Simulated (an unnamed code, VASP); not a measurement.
## WS2 in VASP and in the unnamed code

The input INCAR:

```
SYSTEM = WS2
ALGO = Normal
DIPOL = 0.5 0.5 0.500
EDIFF = 1E-7
EDIFFG = -0.003
ENCUT = 450
GGA = PE
GGA_COMPAT = .FALSE.
IBRION = 2
IDIPOL = 3
ISIF = 2
ISMEAR = 0
IVDW = 12
LASPH = .TRUE.
LCHARG = .FALSE.
LDIPOL = .TRUE.
LREAL = .FALSE.
LWAVE = .FALSE.
NELM = 120
NELMDL = -8
NELMIN = 4
NSW = 60
PREC = Accurate
SIGMA = 0.02
```

Contents of KPOINTS:

```
k-points
0
G
  12 12 1
  0 0 0
```

File POSCAR:

```
WS2
1.0
    3.1341073008      0.0000000000      0.0000000000
   -1.5670536504      2.7142165407      0.0000000000
    0.0000000000      0.0000000000     32.2996392941
S W
2 1
Direct
    0.3333333333      0.6666666667      0.4512038790
    0.3333333333      0.6666666667      0.5487961210
    0.6666666667      0.3333333333      0.5000000000
```

Input for the unnamed code:

```yaml
crystal:
  lattice:
    - [3.1341073008, 0.0, 0.0]
    - [-1.5670536504, 2.7142165407, 0.0]
    - [0.0, 0.0, 32.2996392941]
  atoms:
    - { symbol: S, position: [0.3333333333, 0.6666666667, 0.451203879] }
    - { symbol: W, position: [0.6666666667, 0.3333333333, 0.5] }
    - { symbol: S, position: [0.3333333333, 0.6666666667, 0.548796121] }
  periodic: [true, true, false]
basis:
  ecutwfc: 420
kpoints:
  mp_grid: { grid: [12, 12, 1] }
hamiltonian:
  xc: pbe
  dispersion: d3bj
scf:
  occupations: { method: gaussian, width: 0.02 }
output:
  forces: true
  stress: true
  eigenvalues: true
  write_density: true
  write_potential: true
  elf: true
  volumetric_format: npy
relax:
  adjacent_minimum: "off"
  f_tol: 0.003
  max_steps: 40
```

Change from the starting cell: equal strain along x and y -0.008, atoms relaxed.

Alike in both runs: task relaxation of the atoms; functional PBE; dispersion D3(BJ); k mesh 12 × 12 × 1; occupations gaussian, width 0.02 eV; no spin polarisation.

|  | VASP | unnamed code |
| --- | --- | --- |
| version | VASP 6.6.1 | unnamed code |
| potentials or method | VASP PAW PBE potentials, release 64 (S, W_sv), cutoff 450 eV | scalar-relativistic, plane waves, PAW |
| valence electrons in the cell | 26 | 26 |

```csv
,VASP,unnamed code,unnamed code less VASP
"gap on the k mesh at the Fermi level, each at its own relaxed structure (eV)",1.95,1.95,+0.003
```

The unnamed code's warnings: stress scf threshold loose.

Neither program's run includes spin-orbit coupling.

Run times:

|  | VASP | unnamed code |
| --- | --- | --- |
| wall time | not given | 37 s |
| run on | 1 core | 1 thread |
| processor | Intel Xeon Platinum 8488C (Sapphire Rapids) | Intel Xeon Platinum 8375C (Ice Lake) |
| launch command | `mpirun -np 1 vasp_std > vasp.out` | `dft run input.yaml --threads 1 --pin off --max-ram 2560MiB --backend cpu --events-out ev --progress --plain --runs-dir out` |

Each run was timed once on a host shared with other jobs, which can slow it. The unnamed code's time covers its whole relaxation, of 4 steps. The unnamed code was a development build.
